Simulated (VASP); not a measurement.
# CoSi (NiAs type) (P6_3/mmc) in VASP: further runs, part 2 of 2

VASP 6.6.1. Earlier steps stand in the parts before.

### Step 3. Single point, PBE (6.84 Å³/atom)

INCAR

```
SYSTEM = CoSi
PREC     = Accurate       ! precision mode
ENCUT    = 520            ! plane-wave cutoff, eV
EDIFF    = 1E-7           ! SCF threshold, eV
ISMEAR   = -1             ! smearing method
SIGMA    = 0.08           ! smearing width, eV
LREAL    = .FALSE.        ! projectors in reciprocal space
LASPH    = .TRUE.         ! aspherical terms in the spheres
NELM     = 100            ! most SCF steps
ALGO     = Normal         ! electronic algorithm
ISIF     = 2              ! what is computed and relaxed
LWAVE    = .FALSE.        ! write WAVECAR
LCHARG   = .FALSE.        ! write CHGCAR
GGA      = PE             ! functional
NBANDS   = 21             ! bands
```

KPOINTS

```
Automatic mesh
0
G
  12 12 7
  0 0 0
```

POSCAR

```
CoSi
1.0
    2.2219361987      0.0000000000      0.0000000000
   -1.1109680993      1.9242531936      0.0000000000
    0.0000000000      0.0000000000      6.3952730058
Co Si
2 2
Direct
    0.0000000000      0.0000000000      0.0000000000
    0.0000000000      0.0000000000      0.5000000000
    0.3333333333      0.6666666667      0.2500000000
    0.6666666667      0.3333333333      0.7500000000
```

Potentials or basis: VASP PAW PBE potentials, release 64 (Co, Si).

Command:

```bash
cat potpaw_PBE.64/Co/POTCAR potpaw_PBE.64/Si/POTCAR > POTCAR
mpirun -np 1 vasp_std > vasp.out
```

OUTCAR:

```text
SYSTEM = CoSi
   PREC = Accurate
   ENCUT = 520
   EDIFF = 1E-7
   ISMEAR = -1
   LREAL = .FALSE.
   LASPH = .TRUE.
   NELM = 100
   ISIF = 2
   GGA = PE

 ion  position               nearest neighbor table
   1  0.000  0.000  0.000-   3 2.05   4 2.05   3 2.05   4 2.05   4 2.05   3 2.05   4 3.02   3 3.02
                             3 3.02   4 3.02   3 3.02   4 3.02
   2  0.000  0.000  0.500-   3 2.05   4 2.05   3 2.05   4 2.05   4 2.05   3 2.05   4 3.02   3 3.02
                             3 3.02   4 3.02   3 3.02   4 3.02
   3  0.333  0.667  0.250-   1 2.05   2 2.05   1 2.05   2 2.05   1 2.05   2 2.05   1 3.02   2 3.02
                             1 3.02   2 3.02   1 3.02   2 3.02
   4  0.667  0.333  0.750-   1 2.05   2 2.05   1 2.05   2 2.05   1 2.05   2 2.05   1 3.02   2 3.02
                             1 3.02   2 3.02   1 3.02   2 3.02

  LATTYP: Found a hexagonal cell.
 ALAT       =     2.2219361987
 C/A-ratio  =     2.8782433130

  Lattice vectors:

 A1 = (   2.2219361987,   0.0000000000,   0.0000000000)
 A2 = (  -1.1109680993,   1.9242531936,   0.0000000000)
 A3 = (   0.0000000000,   0.0000000000,   6.3952730058)

Analysis of symmetry for initial positions (statically):
=====================================================================
 Subroutine PRICEL returns:
 Original cell was already a primitive cell.

[... 179 lines left out ...]
 fundamental gap:      0.0268476447
 Fermi energy:        21.3439887907

 k-point     1 :       0.0000    0.0000    0.0000
  band No.  band energies     occupation
      1       2.3507      2.00000
      2       4.5005      2.00000
      3       9.0059      2.00000
      4      13.4932      2.00000
      5      15.9941      2.00000
      6      16.2862      2.00000
[... 565 lines left out ...]
     20      33.0748      0.00000
     21      33.6164      0.00000

 [... further k-points ...]

------------------------ aborting loop because EDIFF is reached ----------------------------------------

  FORCE on cell =-STRESS in cart. coord.  units (eV):
  Direction    XX          YY          ZZ          XY          YZ          ZX
  --------------------------------------------------------------------------------------
  -------------------------------------------------------------------------------------
  Total       50.6377609     50.6377609     51.3549413      0.0000000      0.0000000      0.0000000
  in kB     2967.1000258   2967.1000256   3009.1229343      0.0000001      0.0000000      0.0000000
  external PRESSURE =    2981.1076619 kB  Pullay stress =       0.0000000 kB

 VOLUME and BASIS-vectors are now :
 -----------------------------------------------------------------------------
  energy-cutoff  :      520.00
  volume of cell :       27.34
      direct lattice vectors                 reciprocal lattice vectors
     2.221936199  0.000000000  0.000000000     0.450057927  0.259841065  0.000000000
    -1.110968099  1.924253194  0.000000000     0.000000000  0.519682131  0.000000000
     0.000000000  0.000000000  6.395273006     0.000000000  0.000000000  0.156365490

 POSITION                                       TOTAL-FORCE (eV/Angst)
 -----------------------------------------------------------------------------------
      0.00000      0.00000      0.00000         0.000000     -0.000000      0.000000
      0.00000      0.00000      3.19764         0.000000     -0.000000      0.000000
     -0.00000      1.28284      1.59882         0.000000     -0.000000      0.000000
      1.11097      0.64142      4.79645        -0.000000      0.000000     -0.000000
 -----------------------------------------------------------------------------------
    total drift:                                0.000000      0.000000      0.000000

  FREE ENERGIE OF THE ION-ELECTRON SYSTEM (eV)
  ---------------------------------------------------
  free  energy   TOTEN  =       -15.8941989570 eV

  energy  without entropy=      -15.8353031014  energy(sigma->0) =      -15.86475103
```

OSZICAR:

```text
N       E                     dE             d eps       ncg     rms          rms(c)
DAV:   1     0.160755663792E+03    0.16076E+03   -0.11544E+04  3408   0.155E+03
DAV:   2    -0.950738459420E+01   -0.17026E+03   -0.16058E+03  3202   0.307E+02
DAV:   3    -0.186907995144E+02   -0.91834E+01   -0.88910E+01  3695   0.836E+01
DAV:   4    -0.189164058510E+02   -0.22561E+00   -0.22507E+00  3729   0.125E+01
DAV:   5    -0.189240871823E+02   -0.76813E-02   -0.76803E-02  4092   0.231E+00    0.387E+01
DAV:   6    -0.188623336273E+02    0.61754E-01   -0.27799E+01  3766   0.948E+01    0.151E+01
DAV:   7    -0.170949215613E+02    0.17674E+01   -0.22803E+01  3719   0.864E+01    0.183E+01
DAV:   8    -0.158901125736E+02    0.12048E+01   -0.25743E+00  3834   0.300E+01    0.991E-01
DAV:   9    -0.158952164867E+02   -0.51039E-02   -0.10678E-01  4212   0.264E+00    0.844E-01
DAV:  10    -0.158953276256E+02   -0.11114E-03   -0.23432E-03  3945   0.387E-01    0.801E-01
DAV:  11    -0.158943228958E+02    0.10047E-02   -0.19225E-03  4049   0.794E-01    0.377E-01
DAV:  12    -0.158942123634E+02    0.11053E-03   -0.41906E-04  4316   0.222E-01    0.197E-01
DAV:  13    -0.158942089998E+02    0.33636E-05   -0.62091E-05  4597   0.921E-02    0.760E-02
DAV:  14    -0.158942013010E+02    0.76988E-05   -0.16191E-05  4575   0.564E-02    0.452E-02
DAV:  15    -0.158941989949E+02    0.23061E-05   -0.21009E-06  4574   0.120E-02    0.250E-02
DAV:  16    -0.158941989570E+02    0.37885E-07   -0.16079E-07  2805   0.558E-03
   1 F= -.15894199E+02 E0= -.15864751E+02  d E =-.588959E-01
```

Wall time 21 s (1 thread of Intel Xeon 6975P-C (Granite Rapids), shared host); peak memory 0.17 GiB.

Results:

```yaml
Free_energy: -15.8942 eV
Pressure: 298.1 GPa
Band_gap_on_the_k_mesh: zero (bands 13 and 14 overlap by 2.69 eV)
```

Caveat: the cell stands under pressure; the run has no spin polarisation. Spin polarisation is off, so any magnetic state and its effect on volume and gap are missing.

### Step 4. Single point, PBE

This run uses another cell than the first one, of 7.95 Å³/atom.

INCAR

```
PREC = Accurate ; ENCUT = 520
EDIFF = 1E-6 ; ISMEAR = -1
SIGMA = 0.08 ; LREAL = F
LASPH = T ; NELM = 80
ALGO = Normal ; ISIF = 2
LWAVE = F ; LCHARG = T
GGA = PE ; LELF = T
LVHAR = T ; NBANDS = 21
```

KPOINTS

```
Automatic mesh
0
Gamma
  12 12 7
```

POSCAR

```
CoSi
1.0
    2.7868112281      0.0000000000      0.0000000000
   -1.3934056141      2.4134493191      0.0000000000
    0.0000000000      0.0000000000      4.7306894408
Co Si
2 2
Direct
    0.0000000000      0.0000000000      0.0000000000
    0.0000000000      0.0000000000      0.5000000000
    0.3333333333      0.6666666667      0.2500000000
    0.6666666667      0.3333333333      0.7500000000
```

Command:

```bash
cat potpaw_PBE.64/Co/POTCAR potpaw_PBE.64/Si/POTCAR > POTCAR
mpirun -np 1 vasp_std > vasp.out
```

Wall time 17 s (1 thread of Intel Xeon 6975P-C (Granite Rapids), shared host); peak memory 0.18 GiB.

The run converged. Its results:

* Free energy: -18.6807 eV
* Pressure: 203.5 GPa
* Band gap on the k mesh: zero (bands 13 and 14 overlap by 3.23 eV)

Levels at points of the mesh, in eV from the Fermi level:
```tsv
k point	band 9	band 10	band 11	band 12	band 13	band 14	band 15	band 16
(0.00, 0.00, 0.00)	-4.04	-4.04	-2.01	-2.01	0.55	6.54	6.55	6.55
(0.50, 0.00, 0.00)	-3.18	-2.68	-2.05	-1.64	-1.10	-1.02	0.67	3.69
```

Caveat: the cell stands under pressure; the run has no spin polarisation. Spin polarisation is off, so any magnetic state and its effect on volume and gap are missing.
